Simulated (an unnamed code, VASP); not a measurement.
MnPt2 in VASP and in the unnamed code

Contents of INCAR:

```
PREC = Accurate
ENCUT = 600
EDIFF = 1E-6
ISMEAR = 0
SIGMA = 0.1
LREAL = F
LASPH = T
NELM = 150
ALGO = Normal
ISIF = 3
LWAVE = F
LCHARG = F
ISPIN = 2
MAGMOM = 4 0 0
LORBIT = 11
LMAXMIX = 4
GGA = PE
IBRION = 2
NSW = 90
EDIFFG = -0.04
```

File KPOINTS:

```
Automatic mesh
0
Gamma
  6 6 4
```

POSCAR

```
MnPt2
1.0
    3.7407762500      0.0000000000      0.0000000000
   -1.8703881300      3.2396072700      0.0000000000
    0.0000000000      0.0000000000      4.4928077700
Mn Pt
1 2
Direct
    0.3333333300      0.6666666700      0.0000000000
    0.3333333300      0.6666666700      0.5000000000
    0.6666666700      0.3333333300      0.5000000000
```

Input for the unnamed code:

```yaml
crystal:
  lattice:
    - [3.74077625, 0.0, 0.0]
    - [-1.87038813, 3.23960727, 0.0]
    - [0.0, 0.0, 4.49280777]
  atoms:
    - { symbol: Mn, position: [0.33333333, 0.66666667, 0.0], spin: 4.0 }
    - { symbol: Pt, position: [0.33333333, 0.66666667, 0.5] }
    - { symbol: Pt, position: [0.66666667, 0.33333333, 0.5] }
basis:
  ecutwfc: 420
kpoints:
  mp_grid: { grid: [6, 6, 4] }
hamiltonian:
  xc: pbe
scf:
  occupations: { method: gaussian, width: 0.1 }
  lower_state_search: "off"
output:
  forces: true
  stress: true
  eigenvalues: true
  populations: true
magnetization:
  spin_polarized: true
relax:
  adjacent_minimum: "off"
  f_tol: 0.04
  max_steps: 70
  cell: { stress_tol: 0.4 }
```

Alike in both runs: task relaxation of cell and atoms; functional PBE; k mesh 6 × 6 × 4; occupations gaussian, width 0.1 eV; collinear spin.

|  | VASP | unnamed code |
| --- | --- | --- |
| version | VASP 6.6.1 | unnamed code |
| potentials or method | VASP PAW PBE potentials, release 64 (Mn_pv, Pt) | scalar-relativistic, plane waves, PAW |
| plane-wave cutoff (eV) | 600 | 420 |
| valence electrons in the cell | 33 | 51 |

VASP gave:

- gap on the k mesh at the Fermi level, each at its own relaxed structure (eV): none
- net moment per atom (μB): 1.68
- size of the moment on the site where the two differ most (μB): 4.35
- relaxed volume (Å³/atom): 26.27
- relaxed length of the cell vector where the two differ most in proportion (Å): 4.313

Q: What did the unnamed code give for the same quantities?

A: gap on the k mesh at the Fermi level, each at its own relaxed structure (eV): none; net moment per atom (μB): 1.68; size of the moment on the site where the two differ most (μB): 4.20; relaxed volume (Å³/atom): 26.22; relaxed length of the cell vector where the two differ most in proportion (Å): 4.309.

Site moments also hang on the region over which each program counts them. A gap of «none» marks a metal or a gap that the smearing closes. VASP's potentials hold 33 valence electrons a cell and the unnamed code's 51, so a difference there can come from the potentials and not from the codes.

Spin-orbit coupling is off throughout. Noted on VASP's run: the volume moved by over 15 %.

Cost of the runs:

- unnamed code: 67 s of wall time on 1 thread of an Intel Xeon Platinum 8488C (Sapphire Rapids), started by `dft run input.yaml --threads 1 --pin off --max-ram 2560MiB --backend cpu --events-out ev --progress --plain --runs-dir out`.

Each run was timed once on a host shared with other jobs, which can slow it. The unnamed code's time covers its whole relaxation, of 8 steps. The unnamed code was a development build.
